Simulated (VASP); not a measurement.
# Zr2Sb3Ir (P-4m2) in VASP: single point with PBEsol

Aim: the single point of Zr2Sb3Ir with PBEsol.

Everything below comes from runs of VASP 6.6.1. Logs are shortened: lines on timing, memory, paths and dates and some standing lists are left out, and cuts for length are marked.

## Step 1: The cell of the first run

Symmetry: P-4m2, No. 115, tetragonal system. Conventional cell: a = 3.919 Å, b = 3.919 Å, c = 8.589 Å, α = 90.00°, β = 90.00°, γ = 90.00°. Within 4.0 Å of Sb (site symmetry -4m2) lie 4 Ir at 2.77 Å and 4 Zr at 3.01 Å and 8 Sb at 3.82 to 3.92 Å. Sb (site symmetry 2mm) has 5 Zr at 2.94 to 3.02 Å and 10 Sb at 3.43 to 3.92 Å and 2 Ir at 3.82 Å within 4.0 Å. Within 4.0 Å of Ir (site symmetry -4m2) lie 8 Sb at 2.77 to 3.82 Å and 4 Zr at 3.01 Å and 4 Ir at 3.92 Å. Within 4.0 Å of Zr (site symmetry 2mm) lie 7 Sb at 2.94 to 3.02 Å and 2 Ir at 3.01 Å and 4 Zr at 3.92 Å.

## Step 2: Single point, PBEsol

The input, POSCAR:

```
Zr2Sb3Ir
1.0
    3.9188690000      0.0000000000      0.0000000000
    0.0000000000      3.9188690000      0.0000000000
    0.0000000000      0.0000000000      8.5887150000
Sb Ir Zr
3 1 2
Direct
    0.5000000000      0.5000000000      0.0000000000
    0.0000000000      0.5000000000      0.3820000000
    0.5000000000      0.0000000000      0.6180000000
    0.0000000000      0.0000000000      0.0000000000
    0.0000000000      0.5000000000      0.7340000000
    0.5000000000      0.0000000000      0.2660000000
```

The input, INCAR.step1:

```
SYSTEM = Zr2Sb3Ir
ALGO = Normal ; EDIFF = 1E-6
ENCUT = 520 ; GGA = PS
ISIF = 2 ; ISMEAR = -1
LASPH = .True. ; LCHARG = .True.
LMAXMIX = 4 ; LREAL = .False.
LWAVE = .False. ; NBANDS = 33
NELM = 80 ; PREC = Accurate
SIGMA = 0.0912
```

The input, KPOINTS.step1:

```
k-points
0
Gamma
  9 9 4
  0 0 0
```

The input, INCAR.step2:

```
SYSTEM = Zr2Sb3Ir
ALGO = Normal ; EDIFF = 1E-6
ENCUT = 520 ; GGA = PS
ICHARG = 11 ; ISIF = 2
ISMEAR = -5 ; LASPH = .True.
LCHARG = .False. ; LMAXMIX = 4
LORBIT = 11 ; LREAL = .False.
LWAVE = .False. ; NEDOS = 1001
NELM = 80 ; PREC = Accurate
SIGMA = 0.0912
```

The input, KPOINTS.step2:

```
k-points
0
Gamma
  14 14 6
  0 0 0
```

Potentials or basis: VASP PAW PBE potentials, release 64 (Sb, Ir, Zr_sv).

On the command line:

```
> cat potpaw_PBE.64/Sb/POTCAR potpaw_PBE.64/Ir/POTCAR potpaw_PBE.64/Zr_sv/POTCAR > POTCAR
> cp INCAR.step1 INCAR
> cp KPOINTS.step1 KPOINTS
> mpirun -np 1 vasp_std > vasp.out
> cp INCAR.step2 INCAR
> cp KPOINTS.step2 KPOINTS
> mpirun -np 1 vasp_std > vasp.out
```

OUTCAR:

```text
SYSTEM = Zr2Sb3Ir
   EDIFF = 1E-6
   ENCUT = 520
   GGA = PS
   ICHARG = 11
   ISIF = 2
   ISMEAR = -5
   LASPH = .True.
   LORBIT = 11
   LREAL = .False.
   NELM = 80
   PREC = Accurate

 ion  position               nearest neighbor table
   1  0.500  0.500  0.000-   4 2.77   4 2.77   4 2.77   4 2.77   6 3.01   6 3.01   5 3.01   5 3.01

   2  0.000  0.500  0.382-   6 2.94   6 2.94   6 2.94   6 2.94   5 3.02   3 3.43   3 3.43   3 3.43
                             3 3.43
   3  0.500  0.000  0.618-   5 2.94   5 2.94   5 2.94   5 2.94   6 3.02   2 3.43   2 3.43   2 3.43
                             2 3.43
   4  0.000  0.000  0.000-   1 2.77   1 2.77   1 2.77   1 2.77   5 3.01   6 3.01   6 3.01   5 3.01

   5  0.000  0.500  0.734-   3 2.94   3 2.94   3 2.94   3 2.94   4 3.01   1 3.01   4 3.01   1 3.01
                             2 3.02
   6  0.500  0.000  0.266-   2 2.94   2 2.94   2 2.94   2 2.94   1 3.01   4 3.01   4 3.01   1 3.01
                             3 3.02

  LATTYP: Found a simple tetragonal cell.
 ALAT       =     3.9188690000
 C/A-ratio  =     2.1916310548

  Lattice vectors:

 A1 = (   3.9188690000,   0.0000000000,   0.0000000000)
 A2 = (   0.0000000000,   3.9188690000,   0.0000000000)
 A3 = (   0.0000000000,   0.0000000000,   8.5887150000)

Analysis of symmetry for initial positions (statically):
=====================================================================
 Subroutine PRICEL returns:
 Original cell was already a primitive cell.

 Routine SETGRP: Setting up the symmetry group for a
 simple tetragonal supercell.

 Subroutine GETGRP returns: Found  8 space group operations
 (whereof  8 operations were pure point group operations)
 out of a pool of 16 trial point group operations.

The static configuration has the point symmetry D_2d.

Analysis of symmetry for dynamics (positions and initial velocities):
=====================================================================
 Subroutine PRICEL returns:
 Original cell was already a primitive cell.

 Routine SETGRP: Setting up the symmetry group for a
 simple tetragonal supercell.

 Subroutine GETGRP returns: Found  8 space group operations
 (whereof  8 operations were pure point group operations)
 out of a pool of 16 trial point group operations.

The dynamic configuration has the point symmetry D_2d.

 Subroutine INISYM returns: Found  8 space group operations
 (whereof  8 operations are pure point group operations),
 and found     1 'primitive' translations

----------------------------------------------------------------------------------------

                                     Primitive cell

  volume of cell :     131.9015

  direct lattice vectors                    reciprocal lattice vectors
     3.918869000  0.000000000  0.000000000     0.255175664  0.000000000  0.000000000
     0.000000000  3.918869000  0.000000000     0.000000000  0.255175664  0.000000000
     0.000000000  0.000000000  8.588715000     0.000000000  0.000000000  0.116431853

  length of vectors
     3.918869000  3.918869000  8.588715000     0.255175664  0.255175664  0.116431853

  position of ions in fractional coordinates (direct lattice)
     0.500000000  0.500000000  0.000000000
     0.000000000  0.500000000  0.382000000
     0.500000000  0.000000000  0.618000000
     0.000000000  0.000000000  0.000000000
     0.000000000  0.500000000  0.734000000
     0.500000000  0.000000000  0.266000000

  ion indices of the primitive-cell ions
   primitive index   ion index
                 1           1
                 2           2
                 3           3
                 4           4
                 5           5
                 6           6

----------------------------------------------------------------------------------------

 KPOINTS: k-points

Automatic generation of k-mesh.
 Grid dimensions read from file:
 generate k-points for:   14   14    6

 Generating k-lattice:

  Cartesian coordinates                     Fractional coordinates (reciprocal lattice)
     0.018226833  0.000000000  0.000000000     0.071428571  0.000000000  0.000000000
     0.000000000  0.018226833  0.000000000     0.000000000  0.071428571  0.000000000
     0.000000000  0.000000000  0.019405309     0.000000000  0.000000000  0.166666667

  Length of vectors
     0.018226833  0.018226833  0.019405309

  Shift w.r.t. Gamma in fractional coordinates (k-lattice)
     0.000000000  0.000000000  0.000000000

 TETIRR: Found   1764 inequivalent tetrahedra from     7056

 Subroutine IBZKPT returns following result:
 ===========================================

 Found    144 irreducible k-points:

 Following reciprocal coordinates:
            Coordinates               Weight
  0.000000  0.000000  0.000000      1.000000
  0.071429  0.000000  0.000000      4.000000
  0.142857  0.000000  0.000000      4.000000
  0.214286  0.000000  0.000000      4.000000
  0.285714  0.000000  0.000000      4.000000
  0.357143  0.000000  0.000000      4.000000
[... 16 lines left out ...]
  0.285714  0.214286  0.000000      8.000000
  0.357143  0.214286  0.000000      8.000000
 [... further k-points ...]
   k-points           NKPTS =    144   k-points in BZ     NKDIM =    144   number of bands    NBANDS=     28
   number of dos      NEDOS =   1001   number of ions     NIONS =      6
   total plane-waves  NPLWV =  57600
   dimension x,y,z NGX =    30 NGY =   30 NGZ =   64
   dimension x,y,z NGXF=    60 NGYF=   60 NGZF=  128
   ions per type =               3   1   2
   NGX,Y,Z   is equivalent  to a cutoff of  12.73, 12.73, 12.39 a.u.
   NGXF,Y,Z  is equivalent  to a cutoff of  25.45, 25.45, 24.78 a.u.
 SYSTEM =  Zr2Sb3Ir
   PREC   = accura    normal or accurate (medium, high low for compatibility)
   ISTART =      0    job   : 0-new  1-cont  2-samecut
   ICHARG =     11    charge: 1-file 2-atom 10-const
   ISPIN  =      1    spin polarized calculation?
   LNONCOLLINEAR =      F non collinear calculations
   LSORBIT =      F    spin-orbit coupling
   LASPH  =      T    aspherical Exc in radial PAW
   ENCUT  =  520.0 eV  38.22 Ry    6.18 a.u.   7.29  7.29 15.97*2*pi/ulx,y,z
   NELM   =     80;   NELMIN=  2; NELMDL=  0     # of ELM steps
   EDIFF  = 0.1E-05   stopping-criterion for ELM
   LREAL  =      F    real-space projection
   EDIFFG = 0.1E-04   stopping-criterion for IOM
   NSW    =      0    number of steps for IOM
   IBRION =     -1    ionic relax: 0-MD 1-quasi-New 2-CG
   NFREE  =      0    steps in history (QN), initial steepest desc. (CG)
   ISIF   =      2    stress and relaxation
   ISYM   =      2    0-nonsym 1-usesym 2-fastsym
   POTIM  = 0.5000    time-step for ionic-motion
   TEBEG  =    0.0;   TEEND  =   0.0 temperature during run
   PSTRESS=    0.0 pullay stress
   NELECT =      48.0000    total number of electrons
   NUPDOWN=      -1.0000    fix difference up-down
   EMIN   =  10.00;   EMAX   =-10.00  energy-range for DOS
   EFERMI =   0.00;   METHOD = LEGACY
   ISMEAR =    -5;   SIGMA  =   0.09  broadening in eV -4-tet -1-fermi 0-gaus
   EFERMI_NEDOS =   21; number of points for ismear=-14 and -15
   IALGO  =     38    algorithm
   IMIX   =      4    mixing-type and parameters
     AMIX     =   0.40;   BMIX     =  1.00
     AMIX_MAG =   1.60;   BMIX_MAG =  1.00
  volume/ion in A,a.u.               =      21.98       148.35
  Fermi-wavevector in a.u.,A,eV,Ry     =   1.168796  2.208704 18.586699  1.366084
  Thomas-Fermi vector in A             =   2.305278
   LORBIT       =     11    0 simple, 1 ext, 2 COOP (PROOUT), +10 PAW based schemes
   GGA     = PS    functional components
   LHFCALC =     F    Hartree Fock is set to
   AEXX    =    0.0000 exact exchange contribution
   IVDW    =     0    specifies the selected vdW correction
   LEPSILON=     F    determine dielectric tensor
   LRPA    =     F    only Hartree local field effects (RPA)
 non-spin polarized calculation
 Fermi weights with tetrahedron method with Bloechl corrections
  energy-cutoff  :      520.00
  volume of cell :      131.90
 maximum number of plane-waves:      3584
 NGX is ok and might be reduce to    30

 number of electron      48.0000000 magnetization

 Free energy of the ion-electron system (eV)
  ---------------------------------------------------
  ext. energy  EPLUGINS =         0.00000000
  ---------------------------------------------------
  free energy    TOTEN  =       -44.76293109 eV

  energy without entropy =      -44.76293109  energy(sigma->0) =      -44.76293109

 E-fermi :   9.1329     XC(G=0): -11.3038

 val. band max:        9.1986613827   @ k =   0.1429   0.1429   0.3333
 cond. band min:       9.0983195777   @ k =   0.5000   0.4286   0.5000
 fundamental gap:     -0.1003418050
 Fermi energy:         9.1328622309

 k-point     1 :       0.0000    0.0000    0.0000
  band No.  band energies     occupation
      1     -39.7089      2.00000
      2     -39.7080      2.00000
      3     -17.8705      2.00000
      4     -17.8416      2.00000
      5     -17.7637      2.00000
      6     -17.7637      2.00000
[... 20 lines left out ...]
     27      10.4593      0.00000
     28      10.7929      0.00000

 k-point     2 :       0.0714    0.0000    0.0000
  band No.  band energies     occupation
      1     -39.7087      2.00000
      2     -39.7079      2.00000
      3     -17.8696      2.00000
      4     -17.8414      2.00000
      5     -17.7684      2.00000
      6     -17.7632      2.00000
[... 20 lines left out ...]
     27      10.4828      0.00000
     28      10.8236      0.00000

 k-point     3 :       0.1429    0.0000    0.0000
  band No.  band energies     occupation
      1     -39.7082      2.00000
      2     -39.7074      2.00000
      3     -17.8670      2.00000
      4     -17.8410      2.00000
      5     -17.7815      2.00000
      6     -17.7615      2.00000
[... 616 lines left out ...]
      3     -17.8522      2.00000
      4     -17.8380      2.00000
      5     -17.8152      2.00000
      6     -17.7918      2.00000
[... 20 lines left out ...]
     27      10.7160      0.00000
     28      11.2310      0.00000

 k-point    24 :       0.3571    0.2143    0.0000
  band No.  band energies     occupation
      1     -39.7039      2.00000
      2     -39.7036      2.00000
      3     -17.8481      2.00000
      4     -17.8383      2.00000
      5     -17.8327      2.00000
      6     -17.7936      2.00000
[... 20 lines left out ...]
     27      10.6417      0.00000
     28      11.4075      0.00000

 [... further k-points ...]
[... 5 lines left out ...]
  --------------------------------------------------------------------------------------
  -------------------------------------------------------------------------------------
  Total       -2.5234572     -2.5234572     -2.3597561      0.0000000      0.0000000     -0.0000000
  in kB      -30.6518610    -30.6518610    -28.6634204      0.0000000      0.0000000     -0.0000000
  external PRESSURE =     -29.9890474 kB  Pullay stress =       0.0000000 kB

 VOLUME and BASIS-vectors are now :
 -----------------------------------------------------------------------------
  energy-cutoff  :      520.00
  volume of cell :      131.90
      direct lattice vectors                 reciprocal lattice vectors
     3.918869000  0.000000000  0.000000000     0.255175664  0.000000000  0.000000000
     0.000000000  3.918869000  0.000000000     0.000000000  0.255175664  0.000000000
     0.000000000  0.000000000  8.588715000     0.000000000  0.000000000  0.116431853

 POSITION                                       TOTAL-FORCE (eV/Angst)
 -----------------------------------------------------------------------------------
      1.95943      1.95943      0.00000         0.000000      0.000000      0.000000
      0.00000      1.95943      3.28089         0.000000     -0.000000     -0.077424
      1.95943      0.00000      5.30783         0.000000      0.000000      0.077424
      0.00000      0.00000      0.00000        -0.000000      0.000000      0.000000
      0.00000      1.95943      6.30412         0.000000      0.000000      1.191490
      1.95943      0.00000      2.28460        -0.000000     -0.000000     -1.191490
 -----------------------------------------------------------------------------------
    total drift:                                0.000000      0.000000      0.000000

  FREE ENERGIE OF THE ION-ELECTRON SYSTEM (eV)
  ---------------------------------------------------
  free  energy   TOTEN  =       -44.7629310908 eV

  energy  without entropy=      -44.7629310908  energy(sigma->0) =      -44.76293109

 total charge

# of ion       s       p       d       tot
------------------------------------------
    1        1.104   1.293   0.079   2.476
    2        1.141   1.334   0.040   2.514
    3        1.141   1.334   0.040   2.514
    4        0.681   0.368   7.151   8.199
    5        2.158   5.969   1.653   9.779
    6        2.158   5.969   1.653   9.779
--------------------------------------------------
tot          8.381  16.267  10.614  35.262
```

Run time: 9.7 min. Hardware: 1 thread of Intel Xeon (Emerald Rapids), shared host; peak memory 0.63 GiB.

What came out:

```
Valence electrons inside the program's atomic spheres : Sb 2.48, 2.51 (each value once); Ir 8.20; Zr 9.78
```

Caveat: the PAW data sets were made with another functional, which shifts forces and pressure a little; spin-orbit coupling is left out, which moves the levels of the heavy elements.
